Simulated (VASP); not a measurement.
TeW, 2 atoms in the cell. Symmetry: Fm-3m, No. 225, cubic system. Conventional cell: a = 5.566 Å, b = 5.566 Å, c = 5.566 Å, α = 90.00°, β = 90.00°, γ = 90.00°. W (site symmetry m-3m) has 6 Te at 2.78 Å within 3.7 Å. Within 3.7 Å of Te (site symmetry m-3m) lie 6 W at 2.78 Å. 

| Item | Value |
| --- | --- |
| Program | VASP 6.6.1 |
| Task | single point |
| Functional | PBEsol |
| Potentials or basis | VASP PAW PBE potentials, release 64 (W_sv, Te) |
| Cutoff | 520 eV |
| k mesh | 14 × 14 × 14 |
| Occupations | gaussian, width 0.1 eV |
| Spin | collinear spin |
| Starting moments | [0.41, 0.0] μB |
| Fixed moment | 0.5 μB |
| Dipole correction | no |
| Further INCAR settings | ALGO = Normal; EDIFF = 1e-06; NBANDS = 21 |

Potentials or basis: VASP PAW PBE potentials, release 64 (W_sv, Te).

Command:

```console
$ cat potpaw_PBE.64/W_sv/POTCAR potpaw_PBE.64/Te/POTCAR > POTCAR
$ mpirun -np 1 vasp_std > vasp.out
```

Hardware: 1 thread of Intel(R) Xeon(R) 6975P-C (Granite Rapids), on a shared host.

Question: Estimate the wall time of this run.

Answer: Run time: 72 s on 1 thread of Intel(R) Xeon(R) 6975P-C (Granite Rapids), on a shared host, peak memory 0.29 GiB. Counts: scf iterations 13, k points 104.
